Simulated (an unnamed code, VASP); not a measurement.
HgTe in VASP and in the unnamed code

File INCAR:

```
SYSTEM = HgTe
PREC     = Accurate       ! precision mode
ENCUT    = 520            ! plane-wave cutoff, eV
EDIFF    = 1E-6           ! SCF threshold, eV
ISMEAR   = 0              ! smearing method
SIGMA    = 0.15           ! smearing width, eV
LREAL    = .FALSE.        ! projectors in reciprocal space
LASPH    = .TRUE.         ! aspherical terms in the spheres
NELM     = 60             ! most SCF steps
ALGO     = Normal         ! electronic algorithm
ISIF     = 2              ! what is computed and relaxed
LWAVE    = .FALSE.        ! write WAVECAR
LCHARG   = .TRUE.         ! write CHGCAR
GGA      = PE             ! functional
LELF     = .TRUE.         ! ELF
LVHAR    = .TRUE.       
NBANDS   = 16             ! bands
```

File KPOINTS:

```
regular mesh
0
G
  14 14 14
  0 0 0
```

POSCAR

```
HgTe
1.0
    0.0000000000      3.2718525000      3.1267950000
    3.2718525000      0.0000000000      3.1267950000
    3.2718525000      3.2718525000      0.0000000000
Hg Te
1 1
Direct
    0.0000000000      0.0000000000      0.0000000000
    0.7500000000      0.7500000000      0.7500000000
```

Input for the unnamed code:

```yaml
crystal:
  lattice:
    - [0.0, 3.2718525, 3.126795]
    - [3.2718525, 0.0, 3.126795]
    - [3.2718525, 3.2718525, 0.0]
  atoms:
    - { symbol: Hg, position: [0.0, 0.0, 0.0] }
    - { symbol: Te, position: [0.75, 0.75, 0.75] }
basis:
  ecutwfc: 420
kpoints:
  mp_grid: { grid: [14, 14, 14] }
hamiltonian:
  xc: pbe
scf:
  occupations: { method: gaussian, width: 0.15 }
output:
  forces: true
  stress: true
  eigenvalues: true
```

Change from the starting cell: strain +0.015 along x and y, -0.030 along z, atoms carried along.

Alike in both runs: task single point; functional PBE; k mesh 14 × 14 × 14; occupations gaussian, width 0.15 eV; no spin polarisation.

|  | VASP | unnamed code |
| --- | --- | --- |
| version | VASP 6.6.1 | unnamed code |
| potentials or method | VASP PAW PBE potentials, release 64 (Hg, Te) | scalar-relativistic, plane waves, PAW |
| plane-wave cutoff (eV) | 520 | 420 |
| valence electrons in the cell | 18 | 36 |

```tsv
	VASP	unnamed code	unnamed code less VASP
gap on the k mesh at the Fermi level (eV)	none	none	-
pressure (GPa)	4.1	4.1	-0.07
traceless stress, the component that is largest in VASP (GPa)	0.32	0.32	0.000
```

A gap of «none» marks a metal or a gap that the smearing closes. VASP's potentials hold 18 valence electrons a cell and the unnamed code's 36, so a difference there can come from the potentials and not from the codes.

Spin-orbit coupling is off throughout.

Run times:

- unnamed code: 14 s of wall time on 1 thread of an Intel Xeon 6975P-C (Granite Rapids), started by `dft run input.yaml --threads 1 --pin off --max-ram 2560MiB --backend cpu --events-out ev --progress --plain --runs-dir out`.

Each time is that of a single run on a shared host, so it is rough. A time includes anything else that the run computed. The unnamed code was a development build.
